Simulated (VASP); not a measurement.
# ThAs: relaxation of shape and atoms at fixed volume with LDA

ThAs:

```xyz
2
Lattice="3.9550 0.0000 0.0000 -1.9775 3.4252 0.0000 0.0000 0.0000 3.8389" Properties=species:S:1:pos:R:3 pbc="T T T"
Th    0.0000    0.0000    0.0000
As    1.9775    1.1417    1.9194
```

```yaml
Program: VASP 6.6.1
Task: relaxation of shape and atoms at fixed volume
Functional: LDA
Potentials_or_basis: VASP PAW LDA potentials, release 64 (Th, As)
Cutoff: 600 eV
k_mesh: 10 × 10 × 8
Occupations: gaussian, width 0.05 eV
Spin: no spin polarisation
Dipole_correction: no
Further_INCAR_settings: ALGO = Normal; EDIFF = 1e-07; IBRION = 2; EDIFFG = -0.01; NSW = 60; ISIF = 4
```

```yaml
Energy_gained_by_relaxing: 0.0 meV/atom
Ionic_steps: 2
Pressure_after_relaxing: 0.4 GPa
Band_gap_on_the_k_mesh: zero (an odd number of electrons rules out a gap without spin polarisation)
```

Final structure:
```
Th As
1.0
     3.95699    0.00000    0.00000
    -1.97850    3.42686    0.00000
     0.00000    0.00000    3.83508
Th As
1 1
Direct
  0.00000 0.00000 0.00000
  0.66667 0.33333 0.50000
```

Levels at points of the mesh, in eV from the Fermi level:
```
           k point  band 6  band 7  band 8  band 9  band 10  band 11  band 12
(0.00, 0.00, 0.00)   -1.84   -1.84   -1.62   -0.63     0.42     1.74     1.74
(0.50, 0.00, 0.00)   -4.26   -2.26   -1.20   -0.96     1.49     1.71     1.85
(0.00, 0.00, 0.50)   -5.20   -1.57   -1.57    0.91     0.95     0.95     1.70
(0.50, 0.00, 0.50)   -3.61   -2.72   -2.63    1.15     1.69     1.79     2.36
```

Wall time 55 s on 1 thread of Intel(R) Xeon(R) Platinum 8259CL CPU @ 2.50GHz (Skylake/Cascade Lake) (shared host), peak memory 0.22 GiB.

Caveat: spin-orbit coupling is left out, which moves the levels of the heavy elements; an odd number of electrons without spin polarisation forces a metal; a magnetic or distorted state may lie lower.
